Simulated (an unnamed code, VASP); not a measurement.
**Two plane-wave programs on AlNi3**

```
CELL_PARAMETERS angstrom
3.56800 0.00000 0.00000
0.00000 3.56800 0.00000
0.00000 0.00000 3.56800
ATOMIC_POSITIONS crystal
Al 0.00000 0.00000 0.00000
Ni 0.00000 0.50000 0.50000
Ni 0.50000 0.00000 0.50000
Ni 0.50000 0.50000 0.00000
```

Alike in both runs: task single point; functional r2SCAN; k mesh 10 × 10 × 10; occupations gaussian, width 0.1 eV; collinear spin.

|  | VASP | unnamed code |
| --- | --- | --- |
| version | VASP 6.6.1 | unnamed code |
| potentials or method | VASP PAW PBE potentials, release 64 (Al, Ni) | scalar-relativistic, plane waves, PAW |
| plane-wave cutoff (eV) | 520 | 500 |
| valence electrons in the cell | 33 | 57 |

```tsv
	VASP	unnamed code	unnamed code less VASP
gap on the k mesh at the Fermi level (eV)	none	none	-
pressure (GPa)	-6.5	-6.6	-0.10
net moment per atom (μB)	0.23	0.23	+0.008
size of the moment on the site where the two differ most (μB)	0.34	0.38	+0.035
```

VASP's potentials were made for PBE, not for r2SCAN. Site moments also hang on the region over which each program counts them. A gap of «none» marks a metal or a gap that the smearing closes. VASP's potentials hold 33 valence electrons a cell and the unnamed code's 57, so a difference there can come from the potentials and not from the codes. The unnamed code's warnings: stability check not made.

Time and hardware:

|  | VASP | unnamed code |
| --- | --- | --- |
| wall time | not given | 15 s |
| run on | 1 core | 4 threads |
| processor | AMD EPYC 7R43 (Zen 3) | Arm Neoverse V1 |
| launch command | `mpirun -np 1 vasp_std > vasp.out` | `dft run input.yaml --threads 4 --pin off --max-ram 8192MiB --backend cpu --events-out ev --progress --plain --runs-dir out` |

Each run was timed once on a shared host, so it is rough. A time includes anything else that the run computed. The unnamed code was a development build.
